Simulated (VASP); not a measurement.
Wanted: the native input for a VASP 6.6.1 run.

```
Task                   : single point
Functional             : r2SCAN
Potentials or basis    : VASP PAW PBE potentials, release 64 (Si, N)
Cutoff                 : 520 eV
k mesh                 : 6 × 6 × 6
Occupations            : gaussian, width 0.02 eV
Spin                   : no spin polarisation
Dipole correction      : no
Further INCAR settings : ALGO = Normal; EDIFF = 1e-06; NBANDS = 45
```

Si3N4:

```
Si N
1.0
    -3.22120    3.22120    3.22120
     3.22120   -3.22120    3.22120
     3.22120    3.22120   -3.22120
Si N
6 8
Direct
  0.25000 0.12500 0.87500
  0.87500 0.25000 0.12500
  0.75000 0.37500 0.62500
  0.62500 0.75000 0.37500
  0.12500 0.87500 0.25000
  0.37500 0.62500 0.75000
  0.56244 0.56244 0.56244
  0.43756 0.50000 0.00000
  0.50000 0.00000 0.93756
  0.00000 0.43756 0.50000
  0.93756 0.50000 0.00000
  0.06244 0.06244 0.06244
  0.00000 0.93756 0.50000
  0.50000 0.00000 0.43756
```

The input as run:

POSCAR

```
Si3N4
1.0
   -3.2212040916      3.2212040916      3.2212040916
    3.2212040916     -3.2212040916      3.2212040916
    3.2212040916      3.2212040916     -3.2212040916
Si N
6 8
Direct
    0.2500000000      0.1250000000      0.8750000000
    0.8750000000      0.2500000000      0.1250000000
    0.7500000000      0.3750000000      0.6250000000
    0.6250000000      0.7500000000      0.3750000000
    0.1250000000      0.8750000000      0.2500000000
    0.3750000000      0.6250000000      0.7500000000
    0.5624397786      0.5624397786      0.5624397786
    0.4375602214      0.5000000000      0.0000000000
    0.5000000000      0.0000000000      0.9375602214
    0.0000000000      0.4375602214      0.5000000000
    0.9375602214      0.5000000000      0.0000000000
    0.0624397786      0.0624397786      0.0624397786
    0.0000000000      0.9375602214      0.5000000000
    0.5000000000      0.0000000000      0.4375602214
```

INCAR.step1

```
SYSTEM = Si3N4
PREC     = Accurate       ! precision mode
ENCUT    = 520            ! plane-wave cutoff, eV
ISMEAR   = 0              ! smearing method
SIGMA    = 0.02           ! smearing width, eV
LREAL    = .False.        ! projectors in reciprocal space
LASPH    = .True.         ! aspherical terms in the spheres
NELM     = 100            ! most SCF steps
NBANDS   = 45             ! bands
GGA      = PE             ! functional
ALGO     = Normal         ! electronic algorithm
EDIFF    = 1E-4           ! SCF threshold, eV
LWAVE    = .True.         ! write WAVECAR
LCHARG   = .False.        ! write CHGCAR
```

INCAR.step2

```
SYSTEM = Si3N4
PREC     = Accurate       ! precision mode
ENCUT    = 520            ! plane-wave cutoff, eV
EDIFF    = 1E-6           ! SCF threshold, eV
ISMEAR   = 0              ! smearing method
SIGMA    = 0.02           ! smearing width, eV
LREAL    = .False.        ! projectors in reciprocal space
LASPH    = .True.         ! aspherical terms in the spheres
NELM     = 100            ! most SCF steps
ALGO     = Normal         ! electronic algorithm
ISIF     = 2              ! what is computed and relaxed
LWAVE    = .False.        ! write WAVECAR
LCHARG   = .False.        ! write CHGCAR
METAGGA  = R2SCAN         ! meta-GGA
LMIXTAU  = .True.       
NBANDS   = 45             ! bands
ISTART   = 1
```

KPOINTS

```
regular mesh
0
Gamma
  6 6 6
  0 0 0
```

Potentials or basis: VASP PAW PBE potentials, release 64 (Si, N).

Command:

```sh
$ cat potpaw_PBE.64/Si/POTCAR potpaw_PBE.64/N/POTCAR > POTCAR
$ cp INCAR.step1 INCAR
$ mpirun -np 1 vasp_std > vasp.out
$ cp INCAR.step2 INCAR
$ mpirun -np 1 vasp_std > vasp.out
```

It gave:

| Property | Result |
| --- | --- |
| Pressure | -0.1 GPa |
| Largest force | 0.004 eV/Å |
| Band gap on the k mesh | 4.75 eV (least direct gap 4.93 eV) |

Caveat: the PAW data sets were made with another functional, which shifts forces and pressure a little.

It took 3.2 min on 1 thread of Intel(R) Xeon(R) 6975P-C (Granite Rapids), with other jobs on the host, peak memory 0.3 GiB.
